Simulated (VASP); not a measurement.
# GaW (Fm-3m) in VASP: notebook

Runs on GaW. Level: PBE. Tasks: single point.

All numbers are computed with VASP 6.6.1; they aren't measurements. Logs are shortened: lines on timing, memory, paths and dates and some standing lists are left out, and cuts for length are marked.

### Step 1. The cell of the first run

It takes space group Fm-3m (No. 225, cubic). Conventional cell: a = 5.132 Å, b = 5.132 Å, c = 5.132 Å, α = 90.00°, β = 90.00°, γ = 90.00°. Within 3.4 Å of Ga (site symmetry m-3m) lie 6 W at 2.57 Å. Within 3.4 Å of W (site symmetry m-3m) lie 6 Ga at 2.57 Å.

The cell was generated, and may not be a known phase.

### Step 2. Single point, PBE

INCAR

```
SYSTEM = GaW
ALGO = Normal ; EDIFF = 1E-6
ENCUT = 500 ; GGA = PE
GGA_COMPAT = .False. ; ISIF = 2
ISMEAR = 0 ; LASPH = .True.
LCHARG = .False. ; LREAL = .False.
LWAVE = .False. ; NBANDS = 20
NELM = 120 ; PREC = Accurate
SIGMA = 0.1
```

KPOINTS

```
k-points
0
Gamma
  18 18 18
  0 0 0
```

POSCAR

```
GaW
1.0
    0.0000000000      2.5661142764      2.5661142764
    2.5661142764      0.0000000000      2.5661142764
    2.5661142764      2.5661142764      0.0000000000
Ga W
1 1
Direct
    0.0000000000      0.0000000000      0.0000000000
    0.5000000000      0.5000000000      0.5000000000
```

Potentials or basis: VASP PAW PBE potentials, release 64 (Ga_d, W_sv).

Run with:

```
cat potpaw_PBE.64/Ga_d/POTCAR potpaw_PBE.64/W_sv/POTCAR > POTCAR
mpirun -np 1 vasp_std > vasp.out
```

OUTCAR:

```text
SYSTEM = GaW
   EDIFF = 1E-6
   ENCUT = 500
   GGA = PE
   ISIF = 2
   ISMEAR = 0
   LASPH = .True.
   LREAL = .False.
   NELM = 120
   PREC = Accurate

 ion  position               nearest neighbor table
   1  0.000  0.000  0.000-   2 2.57   2 2.57   2 2.57   2 2.57   2 2.57   2 2.57
   2  0.500  0.500  0.500-   1 2.57   1 2.57   1 2.57   1 2.57   1 2.57   1 2.57

  LATTYP: Found a face centered cubic cell.
 ALAT       =     5.1322285528

  Lattice vectors:

 A1 = (   0.0000000000,   2.5661142764,   2.5661142764)
 A2 = (   2.5661142764,   0.0000000000,   2.5661142764)
 A3 = (   2.5661142764,   2.5661142764,   0.0000000000)

Analysis of symmetry for initial positions (statically):
=====================================================================
 Subroutine PRICEL returns:
 Original cell was already a primitive cell.

 Routine SETGRP: Setting up the symmetry group for a
 face centered cubic supercell.

 Subroutine GETGRP returns: Found 48 space group operations
 (whereof 48 operations were pure point group operations)
 out of a pool of 48 trial point group operations.

The static configuration has the point symmetry O_h .

Analysis of symmetry for dynamics (positions and initial velocities):
=====================================================================
 Subroutine PRICEL returns:
 Original cell was already a primitive cell.

 Routine SETGRP: Setting up the symmetry group for a
 face centered cubic supercell.

 Subroutine GETGRP returns: Found 48 space group operations
 (whereof 48 operations were pure point group operations)
 out of a pool of 48 trial point group operations.

The dynamic configuration has the point symmetry O_h .

 Subroutine INISYM returns: Found 48 space group operations
 (whereof 48 operations are pure point group operations),
 and found     1 'primitive' translations

----------------------------------------------------------------------------------------

                                     Primitive cell

  volume of cell :      33.7954

  direct lattice vectors                    reciprocal lattice vectors
     0.000000000  2.566114276  2.566114276    -0.194847129  0.194847129  0.194847129
     2.566114276  0.000000000  2.566114276     0.194847129 -0.194847129  0.194847129
     2.566114276  2.566114276  0.000000000     0.194847129  0.194847129 -0.194847129

  length of vectors
     3.629033612  3.629033612  3.629033612     0.337485128  0.337485128  0.337485128

  position of ions in fractional coordinates (direct lattice)
     0.000000000  0.000000000  0.000000000
     0.500000000  0.500000000  0.500000000

  ion indices of the primitive-cell ions
   primitive index   ion index
                 1           1
                 2           2

----------------------------------------------------------------------------------------

 KPOINTS: k-points

Automatic generation of k-mesh.
 Grid dimensions read from file:
 generate k-points for:   18   18   18

 Generating k-lattice:

  Cartesian coordinates                     Fractional coordinates (reciprocal lattice)
    -0.010824841  0.010824841  0.010824841     0.055555556  0.000000000  0.000000000
     0.010824841 -0.010824841  0.010824841     0.000000000  0.055555556  0.000000000
     0.010824841  0.010824841 -0.010824841     0.000000000  0.000000000  0.055555556

  Length of vectors
     0.018749174  0.018749174  0.018749174

  Shift w.r.t. Gamma in fractional coordinates (k-lattice)
     0.000000000  0.000000000  0.000000000

 Subroutine IBZKPT returns following result:
 ===========================================

 Found    195 irreducible k-points:

 Following reciprocal coordinates:
            Coordinates               Weight
  0.000000  0.000000  0.000000      1.000000
  0.055556  0.000000  0.000000      8.000000
  0.111111  0.000000  0.000000      8.000000
  0.166667  0.000000  0.000000      8.000000
  0.222222  0.000000  0.000000      8.000000
  0.277778  0.000000  0.000000      8.000000
[... 16 lines left out ...]
 -0.277778  0.055556  0.000000     24.000000
 -0.222222  0.055556  0.000000     24.000000
 [... further k-points ...]
   k-points           NKPTS =    195   k-points in BZ     NKDIM =    195   number of bands    NBANDS=     20
   number of dos      NEDOS =    301   number of ions     NIONS =      2
   total plane-waves  NPLWV =  21952
   dimension x,y,z NGX =    28 NGY =   28 NGZ =   28
   dimension x,y,z NGXF=    56 NGYF=   56 NGZF=   56
   ions per type =               1   1
   NGX,Y,Z   is equivalent  to a cutoff of  12.83, 12.83, 12.83 a.u.
   NGXF,Y,Z  is equivalent  to a cutoff of  25.65, 25.65, 25.65 a.u.
 SYSTEM =  GaW
   PREC   = accura    normal or accurate (medium, high low for compatibility)
   ISTART =      0    job   : 0-new  1-cont  2-samecut
   ICHARG =      2    charge: 1-file 2-atom 10-const
   ISPIN  =      1    spin polarized calculation?
   LNONCOLLINEAR =      F non collinear calculations
   LSORBIT =      F    spin-orbit coupling
   LASPH  =      T    aspherical Exc in radial PAW
   ENCUT  =  500.0 eV  36.75 Ry    6.06 a.u.   6.62  6.62  6.62*2*pi/ulx,y,z
   NELM   =    120;   NELMIN=  2; NELMDL= -5     # of ELM steps
   EDIFF  = 0.1E-05   stopping-criterion for ELM
   LREAL  =      F    real-space projection
   EDIFFG = 0.1E-04   stopping-criterion for IOM
   NSW    =      0    number of steps for IOM
   IBRION =     -1    ionic relax: 0-MD 1-quasi-New 2-CG
   NFREE  =      0    steps in history (QN), initial steepest desc. (CG)
   ISIF   =      2    stress and relaxation
   ISYM   =      2    0-nonsym 1-usesym 2-fastsym
   POTIM  = 0.5000    time-step for ionic-motion
   TEBEG  =    0.0;   TEEND  =   0.0 temperature during run
   PSTRESS=    0.0 pullay stress
   NELECT =      27.0000    total number of electrons
   NUPDOWN=      -1.0000    fix difference up-down
   EMIN   =  10.00;   EMAX   =-10.00  energy-range for DOS
   EFERMI =   0.00;   METHOD = LEGACY
   ISMEAR =     0;   SIGMA  =   0.10  broadening in eV -4-tet -1-fermi 0-gaus
   EFERMI_NEDOS =   21; number of points for ismear=-14 and -15
   IALGO  =     38    algorithm
   IMIX   =      4    mixing-type and parameters
     AMIX     =   0.40;   BMIX     =  1.00
     AMIX_MAG =   1.60;   BMIX_MAG =  1.00
  volume/ion in A,a.u.               =      16.90       114.03
  Fermi-wavevector in a.u.,A,eV,Ry     =   1.519066  2.870619 31.396297  2.307563
  Thomas-Fermi vector in A             =   2.628102
   LORBIT       =      0    0 simple, 1 ext, 2 COOP (PROOUT), +10 PAW based schemes
   GGA     = PE    functional components
   LHFCALC =     F    Hartree Fock is set to
   AEXX    =    0.0000 exact exchange contribution
   IVDW    =     0    specifies the selected vdW correction
   LEPSILON=     F    determine dielectric tensor
   LRPA    =     F    only Hartree local field effects (RPA)
 non-spin polarized calculation
 Gauss-broadening in eV      SIGMA  =   0.10
  energy-cutoff  :      500.00
  volume of cell :       33.80
 maximum number of plane-waves:       881
   NGX = 13   NGY = 13   NGZ = 13

 number of electron      27.0000002 magnetization

 Free energy of the ion-electron system (eV)
  ---------------------------------------------------
  ext. energy  EPLUGINS =         0.00000000
  ---------------------------------------------------
  free energy    TOTEN  =       -14.00788620 eV

  energy without entropy =      -13.99918618  energy(sigma->0) =      -14.00353619

 E-fermi :   8.4989     XC(G=0): -12.3812

 val. band max:        8.4870841295   @ k =   0.4444   0.1667   0.0556
 cond. band min:       8.5007271425   @ k =  -0.4444   0.3889   0.0000
 fundamental gap:      0.0136430130
 Fermi energy:         8.4989163013

 k-point     1 :       0.0000    0.0000    0.0000
  band No.  band energies     occupation
      1     -66.0140      2.00000
      2     -30.1881      2.00000
      3     -30.1881      2.00000
      4     -30.1881      2.00000
      5      -6.3874      2.00000
      6      -6.3874      2.00000
[... 12 lines left out ...]
     19      16.9371      0.00000
     20      19.3158      0.00000

 k-point     2 :       0.0556    0.0000    0.0000
  band No.  band energies     occupation
      1     -66.0139      2.00000
      2     -30.1912      2.00000
      3     -30.1886      2.00000
      4     -30.1886      2.00000
      5      -6.3838      2.00000
      6      -6.3838      2.00000
[... 12 lines left out ...]
     19      17.0469      0.00000
     20      19.5875      0.00000

 k-point     3 :       0.1111    0.0000    0.0000
  band No.  band energies     occupation
      1     -66.0136      2.00000
      2     -30.2002      2.00000
      3     -30.1901      2.00000
      4     -30.1901      2.00000
      5      -6.3734      2.00000
      6      -6.3734      2.00000
[... 12 lines left out ...]
     19      17.3299      0.00000
     20      20.1720      0.00000

 k-point     4 :       0.1667    0.0000    0.0000
  band No.  band energies     occupation
      1     -66.0131      2.00000
      2     -30.2138      2.00000
      3     -30.1923      2.00000
      4     -30.1923      2.00000
      5      -6.3575      2.00000
      6      -6.3575      2.00000
[... 12 lines left out ...]
     19      17.5795      0.00000
     20      20.2574      0.00000

 k-point     5 :       0.2222    0.0000    0.0000
  band No.  band energies     occupation
      1     -66.0126      2.00000
      2     -30.2306      2.00000
      3     -30.1950      2.00000
      4     -30.1950      2.00000
      5      -6.3381      2.00000
      6      -6.3381      2.00000
[... 12 lines left out ...]
     19      17.3296      0.00000
     20      20.2648      0.00000
[... 353 lines left out ...]
      6      -6.2742      2.00000
[... 12 lines left out ...]
     19      17.6642      0.00000
     20      19.2005      0.00000

 k-point    22 :      -0.3333    0.0556    0.0000
  band No.  band energies     occupation
      1     -66.0112      2.00000
      2     -30.2693      2.00000
      3     -30.2043      2.00000
      4     -30.2008      2.00000
      5      -6.3031      2.00000
      6      -6.2847      2.00000
[... 12 lines left out ...]
     19      18.0917      0.00000
     20      18.8418      0.00000

 k-point    23 :      -0.2778    0.0556    0.0000
  band No.  band energies     occupation
      1     -66.0117      2.00000
      2     -30.2540      2.00000
      3     -30.2018      2.00000
      4     -30.1980      2.00000
      5      -6.3215      2.00000
      6      -6.3007      2.00000
[... 12 lines left out ...]
     19      17.3992      0.00000
     20      19.6258      0.00000

 k-point    24 :      -0.2222    0.0556    0.0000
  band No.  band energies     occupation
      1     -66.0123      2.00000
      2     -30.2369      2.00000
      3     -30.1989      2.00000
      4     -30.1951      2.00000
      5      -6.3407      2.00000
      6      -6.3202      2.00000
[... 12 lines left out ...]
     19      17.2058      0.00000
     20      19.6613      0.00000

 [... further k-points ...]

------------------------ aborting loop because EDIFF is reached ----------------------------------------

  FORCE on cell =-STRESS in cart. coord.  units (eV):
  Direction    XX          YY          ZZ          XY          YZ          ZX
  --------------------------------------------------------------------------------------
  -------------------------------------------------------------------------------------
  Total        0.0698964      0.0698964      0.0698964     -0.0000000     -0.0000000      0.0000000
  in kB        3.3136563      3.3136563      3.3136563     -0.0000000     -0.0000000      0.0000000
  external PRESSURE =       3.3136563 kB  Pullay stress =       0.0000000 kB

 VOLUME and BASIS-vectors are now :
 -----------------------------------------------------------------------------
  energy-cutoff  :      500.00
  volume of cell :       33.80
      direct lattice vectors                 reciprocal lattice vectors
     0.000000000  2.566114276  2.566114276    -0.194847129  0.194847129  0.194847129
     2.566114276  0.000000000  2.566114276     0.194847129 -0.194847129  0.194847129
     2.566114276  2.566114276  0.000000000     0.194847129  0.194847129 -0.194847129

 POSITION                                       TOTAL-FORCE (eV/Angst)
 -----------------------------------------------------------------------------------
      0.00000      0.00000      0.00000         0.000000      0.000000      0.000000
      2.56611      2.56611      2.56611        -0.000000     -0.000000     -0.000000
 -----------------------------------------------------------------------------------
    total drift:                                0.000000      0.000000      0.000000

  FREE ENERGIE OF THE ION-ELECTRON SYSTEM (eV)
  ---------------------------------------------------
  free  energy   TOTEN  =       -14.0078861958 eV

  energy  without entropy=      -13.9991861832  energy(sigma->0) =      -14.00353619
```

Run time: 74 s. Hardware: 1 thread of Intel Xeon 8481C, shared host; peak memory 0.26 GiB.

What came out:

```yaml
Free_energy: -14.0079 eV
Pressure: 0.3 GPa
Band_gap_on_the_k_mesh: zero (an odd number of electrons rules out a gap without spin polarisation)
```

Caveat: spin-orbit coupling is left out, which moves the levels of the heavy elements.

### Step 3. Single point, PBE

This run uses another cell than the first one, of 17.37 Å³/atom.

INCAR

```
PREC = Accurate ; ENCUT = 500
EDIFF = 1E-6 ; ISMEAR = 0
SIGMA = 0.1 ; LREAL = False
LASPH = True ; NELM = 120
ALGO = Normal ; ISIF = 2
LWAVE = False ; LCHARG = False
GGA = PE ; NBANDS = 20
GGA_COMPAT = False
```

KPOINTS

```
regular mesh
0
Gamma
  6 6 6
```

POSCAR

```
GaW
1.0
    0.0000000000      2.5898184800      2.5898184800
    2.5898184800      0.0000000000      2.5898184800
    2.5898184800      2.5898184800      0.0000000000
Ga W
1 1
Direct
    0.0000000000      0.0000000000      0.0000000000
    0.5000000000      0.5000000000      0.5000000000
```

Potentials or basis: VASP PAW PBE potentials, release 64 (Ga_d, W_sv).

Run with:

```
cat potpaw_PBE.64/Ga_d/POTCAR potpaw_PBE.64/W_sv/POTCAR > POTCAR
mpirun -np 1 vasp_std > vasp.out
```

Wall time 14 s (1 thread of Intel Xeon 8481C, shared host); peak memory 0.16 GiB.

The run converged. Its results:

| Property | Result |
| --- | --- |
| Free energy | -13.9760 eV |
| Pressure | -4.0 GPa |
| Band gap on the k mesh | zero (an odd number of electrons rules out a gap without spin polarisation) |

Levels at points of the mesh, in eV from the Fermi level:
| k point | band 11 | band 12 | band 13 | band 14 | band 15 | band 16 |
| --- | --- | --- | --- | --- | --- | --- |
| (0.00, 0.00, 0.00) | -1.30 | -1.30 | -1.30 | -0.41 | -0.41 | 4.58 |
| (0.50, 0.00, 0.00) | -6.19 | -2.93 | -2.93 | 0.56 | 0.56 | 1.39 |
| (0.50, 0.50, 0.00) | -3.19 | -2.92 | 0.46 | 1.09 | 1.09 | 1.16 |

Caveat: the cell stands under tension; spin-orbit coupling is left out, which moves the levels of the heavy elements.

The gap in the log of VASP goes by the Fermi energy; the results here count the filled bands.